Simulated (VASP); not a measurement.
# O in VASP: further runs, part 2 of 2

VASP 6.6.1. The steps go on from the part before.

### Step 3. Single point, PBE+D3(BJ), collinear spin, ferromagnetic start

This run uses another cell than the first one, of 14.19 Å³/atom.

INCAR reads:

```
ALGO     = Normal         # electronic algorithm
EDIFF    = 1E-6           # SCF threshold, eV
ENCUT    = 520            # plane-wave cutoff, eV
GGA      = PE             # functional
GGA_COMPAT= F            
ISIF     = 2              # what is computed and relaxed
ISMEAR   = -1             # smearing method
ISPIN    = 2              # spin polarisation
IVDW     = 12             # dispersion correction
LASPH    = T              # aspherical terms in the spheres
LCHARG   = F              # write CHGCAR
LORBIT   = 11             # projections on sites
LREAL    = F              # projectors in reciprocal space
LWAVE    = F              # write WAVECAR
MAGMOM   = 1 1 1 1 1 1 1 1 1 1 1 1 1 1 1 1 1 1 1 1 # initial moments
NBANDS   = 80             # bands
NELM     = 200            # most SCF steps
PREC     = Accurate       # precision mode
SIGMA    = 0.05           # smearing width, eV
```

KPOINTS reads:

```
k-points
0
Gamma
  1 1 1
```

POSCAR reads:

```
O
1.0
    6.2227270000      0.0000000000      0.0000000000
    0.0000000000      5.9905930000      0.0000000000
    0.0000000000      0.0000000000      7.6157190000
O
20
Direct
    0.1705522354      1.0490280345      0.5217629484
    0.3115515111      1.0466910371      0.6363680173
    0.7333440789      0.9010794090      0.4208269764
    0.5593528368      0.8053626744      0.4139596012
    0.8570840405      0.3016395873      0.1287074799
    0.9654931029      0.2061899381      0.2385723528
    0.7442235534      0.4896009460      0.6297763875
    0.6915456841      0.3199516308      0.5536968998
    0.4341665640     -0.0085467332      0.9587407308
    0.5491000971     -0.0879044863      1.0766153531
   -0.0521636254      0.7110481383      1.0418714241
    0.0846413478      0.7460363273      1.1506070536
    0.4109934439      0.2570363234      0.2807220172
    0.4465566302      0.4474348366      0.2302474658
    0.1597691816      0.5066443339      0.5892549344
    0.1328356523      0.6235108945      0.4584727982
    0.8811410174      0.0843155260      0.8154712641
    0.7804456149     -0.0605282315      0.7449854702
    0.3664791979      0.6190539067      0.8661296458
    0.4049028665      0.4164529288      0.8628207002
```

Potentials or basis: VASP PAW PBE potentials, release 64 (O).

Run with:

```console
$ cat potpaw_PBE.64/O/POTCAR > POTCAR
$ mpirun -np 1 vasp_gam > vasp.out
```

OUTCAR:

```text
EDIFF = 1E-6
   ENCUT = 520
   GGA = PE
   ISIF = 2
   ISMEAR = -1
   ISPIN = 2
   IVDW = 12
   LASPH = T
   LORBIT = 11
   LREAL = F
   NELM = 200
   PREC = Accurate
 IVDW          = 12

 ion  position               nearest neighbor table
   1  0.171  0.049  0.522-   2 1.24
   2  0.312  0.047  0.636-   1 1.24
   3  0.733  0.901  0.421-   4 1.23
   4  0.559  0.805  0.414-   3 1.23
   5  0.857  0.302  0.129-   6 1.22
   6  0.965  0.206  0.239-   5 1.22
[... 12 lines left out ...]
  19  0.366  0.619  0.866-  20 1.24
[... 402 lines left out ...]
      1.93870      0.27971      4.84640        -0.471900     -0.010323     -0.407283
      4.56340      5.39800      3.20490         0.283402      0.038800     -0.384440
      3.48070      4.82460      3.15260        -0.274855     -0.178865      0.073957
      5.33340      1.80700      0.98020        -0.622986      0.370969     -0.596518
      6.00800      1.23520      1.81690         0.595290     -0.419389      0.555380
[... 12 lines left out ...]
      2.28050      3.70850      6.59620         0.118760     -0.745187     -0.043177
      2.51960      2.49480      6.57100        -0.060291      0.308210      0.153518
 -----------------------------------------------------------------------------------
    total drift:                                0.000387     -0.001107      0.002265

  FREE ENERGIE OF THE ION-ELECTRON SYSTEM (eV)
  ---------------------------------------------------
  free  energy   TOTEN  =       -97.7610370572 eV

  energy  without entropy=      -97.7610122673  energy(sigma->0) =      -97.76102466

 total charge

# of ion       s       p       d       tot
------------------------------------------
    1        1.615   3.278   0.000   4.892
    2        1.614   3.279   0.000   4.894
    3        1.616   3.294   0.000   4.910
    4        1.615   3.296   0.000   4.911
    5        1.614   3.308   0.000   4.922
    6        1.614   3.307   0.000   4.921
[... 12 lines left out ...]
   19        1.617   3.279   0.000   4.896
   20        1.615   3.278   0.000   4.892
--------------------------------------------------
tot         32.302  65.990   0.000  98.292

 magnetization (x)

# of ion       s       p       d       tot
------------------------------------------
    1        0.012   0.811   0.000   0.823
    2        0.011   0.797   0.000   0.808
    3        0.012   0.808   0.000   0.820
    4        0.011   0.804   0.000   0.815
    5        0.011   0.803   0.000   0.814
    6        0.011   0.802   0.000   0.813
[... 12 lines left out ...]
   19        0.012   0.804   0.000   0.816
   20        0.012   0.801   0.000   0.813
--------------------------------------------------
tot          0.225  16.045   0.000  16.270
```

Wall time 76 s (1 thread of Intel Xeon 8481C, shared host); peak memory 0.43 GiB.

Results:

```
Free energy                                           : -97.7610 eV
Pressure                                              : 6.2 GPa
Largest force                                         : 2.798 eV/Å
Net moment                                            : 20.00 μB per cell
Site moments                                          : O +0.82, +0.81, +0.80 (each value once) μB
Valence electrons inside the program's atomic spheres : O 4.89, 4.91, 4.92, 4.93, 4.88, 4.94, 4.95, 4.96, 4.90 (each value once)
Dispersion energy per atom                            : -0.058 eV
```

Forces on the atoms (eV/Å):
```
O    0.368  0.094  0.521
O   -0.472 -0.010 -0.407
O    0.283  0.039 -0.384
O   -0.275 -0.179  0.074
O   -0.623  0.371 -0.597
O    0.595 -0.419  0.555
O    0.194  1.033  0.717
O   -0.326 -0.836 -0.620
O    0.406  0.100  0.937
O   -0.472  0.338 -0.706
O   -1.365 -0.215 -1.516
O    1.439  0.456  1.141
O   -0.087 -0.406  0.076
O    0.097  0.469 -0.219
O    0.000 -0.105 -0.199
O   -0.096 -0.166  0.162
O    1.539  1.977  1.245
O   -1.264 -2.106 -0.890
O    0.119 -0.745 -0.043
O   -0.060  0.308  0.154
```

Caveat: the k points lie up to 1.05 Å⁻¹ apart, too coarse for converged energies, forces and pressures; the standard files for N, O and F lose accuracy on very short bonds; the atoms stand as in a frame of molecular dynamics.
